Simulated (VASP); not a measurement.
Input of a VASP 6.6.1 run:

Contents of INCAR:

```
SYSTEM = AcAs
ALGO = Fast
EDIFF = 1E-6
ENCUT = 520
GGA = PE
ISIF = 2
ISMEAR = 0
LASPH = .True.
LCHARG = .False.
LREAL = .False.
LWAVE = .False.
NBANDS = 15
NELM = 80
PREC = Accurate
SIGMA = 0.05
```

File KPOINTS:

```
k-points
0
Gamma
  4 4 4
  0 0 0
```

POSCAR

```
AcAs
1.0
    0.0000000000      3.7123115573      3.7123115573
    3.7123115573      0.0000000000      3.7123115573
    3.7123115573      3.7123115573      0.0000000000
Ac As
1 1
Direct
    0.0000000000      0.0000000000      0.0000000000
    0.2500000000      0.2500000000      0.2500000000
```

Potentials or basis: VASP PAW PBE potentials, release 64 (Ac, As).

The run is started by

```sh
$ cat potpaw_PBE.64/Ac/POTCAR potpaw_PBE.64/As/POTCAR > POTCAR
$ mpirun -np 1 vasp_std > vasp.out
```

(1) Predict the band gap on the k mesh.

(2) Predict the pressure.

## Answers

(1) 0.97 eV (least direct gap 1.55 eV).

(2) -4.3 GPa.

Caveat: the cell stands under tension; spin-orbit coupling is left out, which moves the levels of the heavy elements.

Run time: the PBE single point behind this (2 atoms in its input) took 47 s of wall time on one MPI rank of Intel Xeon Platinum 8259CL (Skylake/Cascade Lake). The host was shared with other jobs, which can slow a run.
